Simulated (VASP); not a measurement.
# TaN (P6/mmm) in VASP: further runs

Runs on TaN. Level: PBEsol. Tasks: relaxation of shape and atoms at fixed volume, single point.

All numbers are computed with VASP 6.6.1; they aren't measurements. Logs are shortened: lines on timing, memory, paths and dates and some standing lists are left out, and cuts for length are marked.

**1. The cell of the first run**

The structure is hexagonal, space group P6/mmm (No. 191). The conventional cell has a = 5.256 Å, b = 5.256 Å, c = 2.932 Å, α = 90.00°, β = 90.00°, γ = 120.00°. Ta (site symmetry 6/mmm) has 6 N at 2.63 Å and 14 Ta at 2.93 to 3.37 Å within 3.5 Å. Within 2.8 Å of Ta (site symmetry -6m2) lie 6 N at 2.11 Å. Within 2.8 Å of N (site symmetry mmm) lie 6 Ta at 2.11 to 2.63 Å and 4 N at 2.63 Å.

**2. Relaxation of shape and atoms at fixed volume, PBEsol (11.69 Å³/atom)**

INCAR reads:

```
PREC = Accurate
ENCUT = 600
EDIFF = 1E-7
ISMEAR = 0
SIGMA = 0.1
LREAL = F
LASPH = T
NELM = 120
ALGO = Normal
ISIF = 4
LWAVE = F
LCHARG = F
GGA = PS
IBRION = 2
NSW = 50
EDIFFG = -0.01
GGA_COMPAT = F
NELMIN = 4
```

KPOINTS reads:

```
Automatic mesh
0
Gamma
  12 12 12
```

POSCAR reads:

```
TaN
1.0
    5.2563258314      0.0000000000      0.0000000000
   -2.6281629157      4.5521117005      0.0000000000
    0.0000000000      0.0000000000      2.9323295806
Ta N
3 3
Direct
    0.0000000000      0.0000000000      0.0000000000
    0.3333333333      0.6666666667      0.5000000000
    0.6666666667      0.3333333333      0.5000000000
    0.5000000000      0.0000000000      0.0000000000
    0.5000000000      0.5000000000      0.0000000000
    0.0000000000      0.5000000000      0.0000000000
```

Potentials or basis: VASP PAW PBE potentials, release 64 (Ta_pv, N).

Command:

```bash
> cat potpaw_PBE.64/Ta_pv/POTCAR potpaw_PBE.64/N/POTCAR > POTCAR
> mpirun -np 1 vasp_std > vasp.out
```

OUTCAR:

```text
PREC = Accurate
   ENCUT = 600
   EDIFF = 1E-7
   ISMEAR = 0
   LREAL = F
   LASPH = T
   NELM = 120
   ISIF = 4
   GGA = PS
   IBRION = 2
   NSW = 50
   EDIFFG = -0.01
   NELMIN = 4

 ion  position               nearest neighbor table
   1  0.000  0.000  0.000-   5 2.63   6 2.63   6 2.63   5 2.63   4 2.63   4 2.63   3 3.37   3 3.37
                             2 3.37   2 3.37   2 3.37   3 3.37   2 3.37   3 3.37   2 3.37   3 3.37
   2  0.333  0.667  0.500-   4 2.11   4 2.11   6 2.11   6 2.11   5 2.11   5 2.11   3 3.03   3 3.03
                             3 3.03   1 3.37   1 3.37   1 3.37   1 3.37   1 3.37   1 3.37
   3  0.667  0.333  0.500-   4 2.11   4 2.11   6 2.11   6 2.11   5 2.11   5 2.11   2 3.03   2 3.03
                             2 3.03   1 3.37   1 3.37   1 3.37   1 3.37   1 3.37   1 3.37
   4  0.500  0.000  0.000-   2 2.11   3 2.11   2 2.11   3 2.11   1 2.63   1 2.63
   5  0.500  0.500  0.000-   2 2.11   3 2.11   2 2.11   3 2.11   1 2.63   1 2.63
   6  0.000  0.500  0.000-   2 2.11   3 2.11   2 2.11   3 2.11   1 2.63   1 2.63

  LATTYP: Found a hexagonal cell.
 ALAT       =     5.2563258314
 C/A-ratio  =     0.5578667827

  Lattice vectors:

 A1 = (   5.2563258314,   0.0000000000,   0.0000000000)
 A2 = (  -2.6281629157,   4.5521117005,   0.0000000000)
 A3 = (   0.0000000000,   0.0000000000,   2.9323295806)

Analysis of symmetry for initial positions (statically):
=====================================================================
 Subroutine PRICEL returns:
 Original cell was already a primitive cell.

 Routine SETGRP: Setting up the symmetry group for a
 hexagonal supercell.

 Subroutine GETGRP returns: Found 24 space group operations
 (whereof 24 operations were pure point group operations)
 out of a pool of 24 trial point group operations.

The static configuration has the point symmetry D_6h.

Analysis of symmetry for dynamics (positions and initial velocities):
=====================================================================
 Subroutine PRICEL returns:
 Original cell was already a primitive cell.

 Routine SETGRP: Setting up the symmetry group for a
 hexagonal supercell.

 Subroutine GETGRP returns: Found 24 space group operations
 (whereof 24 operations were pure point group operations)
 out of a pool of 24 trial point group operations.

The dynamic configuration has the point symmetry D_6h.

 Subroutine INISYM returns: Found 24 space group operations
 (whereof 24 operations are pure point group operations),
 and found     1 'primitive' translations

----------------------------------------------------------------------------------------

                                     Primitive cell

  volume of cell :      70.1630

  direct lattice vectors                    reciprocal lattice vectors
     5.256325831  0.000000000  0.000000000     0.190246958  0.109839132  0.000000000
    -2.628162916  4.552111701  0.000000000     0.000000000  0.219678265  0.000000000
     0.000000000  0.000000000  2.932329581     0.000000000  0.000000000  0.341025786

  length of vectors
     5.256325831  5.256325831  2.932329581     0.219678265  0.219678265  0.341025786

  position of ions in fractional coordinates (direct lattice)
     0.000000000  0.000000000  0.000000000
     0.333333333  0.666666667  0.500000000
     0.666666667  0.333333333  0.500000000
     0.500000000  0.000000000  0.000000000
     0.500000000  0.500000000  0.000000000
     1.000000000  0.500000000  0.000000000

  ion indices of the primitive-cell ions
   primitive index   ion index
                 1           1
                 2           2
                 3           3
                 4           4
                 5           5
                 6           6

----------------------------------------------------------------------------------------

 KPOINTS: Automatic mesh

Automatic generation of k-mesh.
 Grid dimensions read from file:
 generate k-points for:   12   12   12

 Generating k-lattice:

  Cartesian coordinates                     Fractional coordinates (reciprocal lattice)
     0.015853913  0.009153261  0.000000000     0.083333333 -0.000000000  0.000000000
     0.000000000  0.018306522  0.000000000     0.000000000  0.083333333  0.000000000
     0.000000000  0.000000000  0.028418815     0.000000000  0.000000000  0.083333333

  Length of vectors
     0.018306522  0.018306522  0.028418815

  Shift w.r.t. Gamma in fractional coordinates (k-lattice)
     0.000000000  0.000000000  0.000000000

 Subroutine IBZKPT returns following result:
 ===========================================

 Found    133 irreducible k-points:

 Following reciprocal coordinates:
            Coordinates               Weight
  0.000000  0.000000  0.000000      1.000000
  0.083333  0.000000  0.000000      6.000000
  0.166667  0.000000  0.000000      6.000000
  0.250000  0.000000  0.000000      6.000000
  0.333333 -0.000000  0.000000      6.000000
  0.416667  0.000000  0.000000      6.000000
[... 16 lines left out ...]
  0.250000  0.000000  0.083333     12.000000
  0.333333 -0.000000  0.083333     12.000000
 [... further k-points ...]
   k-points           NKPTS =    133   k-points in BZ     NKDIM =    133   number of bands    NBANDS=     28
   number of dos      NEDOS =    301   number of ions     NIONS =      6
   total plane-waves  NPLWV =  42336
   dimension x,y,z NGX =    42 NGY =   42 NGZ =   24
   dimension x,y,z NGXF=    84 NGYF=   84 NGZF=   48
   ions per type =               3   3
   NGX,Y,Z   is equivalent  to a cutoff of  13.28, 13.28, 13.61 a.u.
   NGXF,Y,Z  is equivalent  to a cutoff of  26.57, 26.57, 27.21 a.u.
 SYSTEM =  unknown system
   PREC   = accura    normal or accurate (medium, high low for compatibility)
   ISTART =      0    job   : 0-new  1-cont  2-samecut
   ICHARG =      2    charge: 1-file 2-atom 10-const
   ISPIN  =      1    spin polarized calculation?
   LNONCOLLINEAR =      F non collinear calculations
   LSORBIT =      F    spin-orbit coupling
   LASPH  =      T    aspherical Exc in radial PAW
   ENCUT  =  600.0 eV  44.10 Ry    6.64 a.u.  10.50 10.50  5.86*2*pi/ulx,y,z
   NELM   =    120;   NELMIN=  4; NELMDL= -5     # of ELM steps
   EDIFF  = 0.1E-06   stopping-criterion for ELM
   LREAL  =      F    real-space projection
   EDIFFG = -.1E-01   stopping-criterion for IOM
   NSW    =     50    number of steps for IOM
   IBRION =      2    ionic relax: 0-MD 1-quasi-New 2-CG
   NFREE  =      1    steps in history (QN), initial steepest desc. (CG)
   ISIF   =      4    stress and relaxation
   ISYM   =      2    0-nonsym 1-usesym 2-fastsym
   POTIM  = 0.5000    time-step for ionic-motion
   TEBEG  =    0.0;   TEEND  =   0.0 temperature during run
   PSTRESS=    0.0 pullay stress
   NELECT =      48.0000    total number of electrons
   NUPDOWN=      -1.0000    fix difference up-down
   EMIN   =  10.00;   EMAX   =-10.00  energy-range for DOS
   EFERMI =   0.00;   METHOD = LEGACY
   ISMEAR =     0;   SIGMA  =   0.10  broadening in eV -4-tet -1-fermi 0-gaus
   EFERMI_NEDOS =   21; number of points for ismear=-14 and -15
   IALGO  =     38    algorithm
   IMIX   =      4    mixing-type and parameters
     AMIX     =   0.40;   BMIX     =  1.00
     AMIX_MAG =   1.60;   BMIX_MAG =  1.00
  volume/ion in A,a.u.               =      11.69        78.91
  Fermi-wavevector in a.u.,A,eV,Ry     =   1.442511  2.725951 28.311535  2.080839
  Thomas-Fermi vector in A             =   2.561023
   LORBIT       =      0    0 simple, 1 ext, 2 COOP (PROOUT), +10 PAW based schemes
   GGA     = PS    functional components
   LHFCALC =     F    Hartree Fock is set to
   AEXX    =    0.0000 exact exchange contribution
   IVDW    =     0    specifies the selected vdW correction
   LEPSILON=     F    determine dielectric tensor
   LRPA    =     F    only Hartree local field effects (RPA)
 conjugate gradient relaxation of ions
 non-spin polarized calculation
 Gauss-broadening in eV      SIGMA  =   0.10
  energy-cutoff  :      600.00
  volume of cell :       70.16
 maximum number of plane-waves:      2388
 NGX is ok and might be reduce to    42

--------------------------------------- Ionic step        1  -------------------------------------------

 number of electron      48.0000000 magnetization

 Free energy of the ion-electron system (eV)
  ---------------------------------------------------
  ext. energy  EPLUGINS =         0.00000000
  ---------------------------------------------------
  free energy    TOTEN  =       -68.66863101 eV

  energy without entropy =      -68.66529500  energy(sigma->0) =      -68.66696301

------------------------ aborting loop because EDIFF is reached ----------------------------------------

  FORCE on cell =-STRESS in cart. coord.  units (eV):
  Direction    XX          YY          ZZ          XY          YZ          ZX
  --------------------------------------------------------------------------------------
  -------------------------------------------------------------------------------------
  Total       -3.1249308     -3.1249308     -4.5301218      0.0000000      0.0000000      0.0000000
  in kB      -71.3580581    -71.3580581   -103.4457121      0.0000000      0.0000000      0.0000000
  external PRESSURE =     -82.0539427 kB  Pullay stress =       0.0000000 kB
[... 65 lines left out ...]
  energy  without entropy=      -68.6679905108  energy(sigma->0) =      -68.66958455

--------------------------------------- Ionic step        3  -------------------------------------------

 number of electron      47.9999999 magnetization

 Free energy of the ion-electron system (eV)
  ---------------------------------------------------
  ext. energy  EPLUGINS =         0.00000000
  ---------------------------------------------------
  free energy    TOTEN  =       -68.67213991 eV

  energy without entropy =      -68.66891311  energy(sigma->0) =      -68.67052651

 E-fermi :   7.7173     XC(G=0): -13.0126

 val. band max:        7.7064962790   @ k =   0.2500   0.0000   0.4167
 cond. band min:       7.7229317287   @ k =   0.1667   0.0000   0.0000
 fundamental gap:      0.0164354498
 Fermi energy:         7.7173354417

 k-point     1 :       0.0000    0.0000    0.0000
  band No.  band energies     occupation
      1     -28.4601      2.00000
      2     -28.4601      2.00000
      3     -28.1105      2.00000
      4     -28.1105      2.00000
      5     -27.8853      2.00000
      6     -27.7902      2.00000
[... 733 lines left out ...]
     27       9.4550      0.00000
     28       9.5542      0.00000

 [... further k-points ...]

------------------------ aborting loop because EDIFF is reached ----------------------------------------

  FORCE on cell =-STRESS in cart. coord.  units (eV):
  Direction    XX          YY          ZZ          XY          YZ          ZX
  --------------------------------------------------------------------------------------
  -------------------------------------------------------------------------------------
  Total       -3.3384662     -3.3384662     -3.3368106      0.0000000      0.0000000     -0.0000000
  in kB      -76.2341568    -76.2341568    -76.1963508      0.0000000      0.0000000     -0.0000000
  external PRESSURE =     -76.2215548 kB  Pullay stress =       0.0000000 kB
[... 21 lines left out ...]
  FREE ENERGIE OF THE ION-ELECTRON SYSTEM (eV)
  ---------------------------------------------------
  free  energy   TOTEN  =       -68.6721399080 eV

  energy  without entropy=      -68.6689131095  energy(sigma->0) =      -68.67052651

 reached required accuracy - stopping structural energy minimisation
```

Run time: 11 min. Hardware: 1 thread of AMD EPYC 7R13 (Zen 3), shared host; peak memory 0.36 GiB.

What came out:

```yaml
Free_energy: -68.6721 eV
Energy_gained_by_relaxing: 0.6 meV/atom
Ionic_steps: 3
Pressure_after_relaxing: -7.6 GPa
Band_gap_on_the_k_mesh: zero (bands 24 and 25 overlap by 2.11 eV)
```

The path:
```
step  energy change (eV)  largest force (eV/Å)  pressure (GPa)  volume (Å³)
   1              0.0000                0.0000           -8.21        70.16
   2             -0.0025                0.0000           -7.31        70.16
   3             -0.0035                0.0000           -7.62        70.16
```

Final structure:
```
Ta N
1.0
     5.26940    0.00000    0.00000
    -2.63470    4.56343    0.00000
     0.00000    0.00000    2.91780
Ta N
3 3
Direct
  0.00000 0.00000 0.00000
  0.33333 0.66667 0.50000
  0.66667 0.33333 0.50000
  0.50000 0.00000 0.00000
  0.50000 0.50000 0.00000
  0.00000 0.50000 0.00000
```

Caveat: the PAW data sets were made with another functional, which shifts forces and pressure a little; spin-orbit coupling is left out, which moves the levels of the heavy elements.

**3. Single point, PBEsol**

This run uses another cell than the first one, of 11.35 Å³/atom.

INCAR reads:

```
SYSTEM = TaN
PREC     = Accurate       ! precision mode
ENCUT    = 700            ! plane-wave cutoff, eV
EDIFF    = 1E-6           ! SCF threshold, eV
ISMEAR   = 0              ! smearing method
SIGMA    = 0.1            ! smearing width, eV
LREAL    = .FALSE.        ! projectors in reciprocal space
LASPH    = .TRUE.         ! aspherical terms in the spheres
NELM     = 120            ! most SCF steps
ALGO     = Normal         ! electronic algorithm
ISIF     = 2              ! what is computed and relaxed
LWAVE    = .FALSE.        ! write WAVECAR
LCHARG   = .FALSE.        ! write CHGCAR
GGA      = PS             ! functional
NBANDS   = 36             ! bands
GGA_COMPAT= .FALSE.
```

KPOINTS reads:

```
Automatic mesh
0
G
  12 12 12
  0 0 0
```

POSCAR, as its differences from that of step 2:

```diff
@@ -2,5 +2,5 @@
 1.0
-    5.2563258314      0.0000000000      0.0000000000
-   -2.6281629157      4.5521117005      0.0000000000
-    0.0000000000      0.0000000000      2.9323295806
+    5.2047899064      0.0000000000      0.0000000000
+   -2.6023949532      4.5074802803      0.0000000000
+    0.0000000000      0.0000000000      2.9035793999
 Ta N
```

Potentials or basis: VASP PAW PBE potentials, release 64 (Ta_sv_GW, N).

Command:

```bash
> cat potpaw_PBE.64/Ta_sv_GW/POTCAR potpaw_PBE.64/N/POTCAR > POTCAR
> mpirun -np 1 vasp_std > vasp.out
```

Run time: 11 min. Hardware: 1 thread of Intel Xeon Platinum 8488C (Sapphire Rapids), shared host; peak memory 0.54 GiB.

Results (log left out):

| Item | Value |
| --- | --- |
| Free energy | -76.3567 eV |
| Pressure | 0.1 GPa |
| Band gap on the k mesh | zero (bands 27 and 28 overlap by 2.19 eV) |

Stress tensor (GPa, compression positive):
```
0.05 0.00 0.00
0.00 0.05 0.00
0.00 0.00 0.23
```

Levels at points of the mesh, in eV from the Fermi level:
```csv
k point,band 24,band 25,band 26,band 27,band 28,band 29,band 30,band 31
"(0.00, 0.00, 0.00)",-3.06,-2.54,-2.15,-1.31,-1.31,0.80,0.80,1.11
"(0.50, 0.00, 0.00)",-3.45,-2.97,-1.75,-0.76,1.27,1.80,1.82,2.27
"(0.00, 0.00, 0.50)",-3.15,-3.15,-1.96,0.83,0.83,1.49,1.67,2.47
"(0.50, 0.00, 0.50)",-3.43,-3.14,-2.16,-1.27,1.01,1.31,3.08,3.37
```

Caveat: the PAW data sets were made with another functional, which shifts forces and pressure a little; spin-orbit coupling is left out, which moves the levels of the heavy elements.

The gap in the log of VASP goes by the Fermi energy; the results here count the filled bands.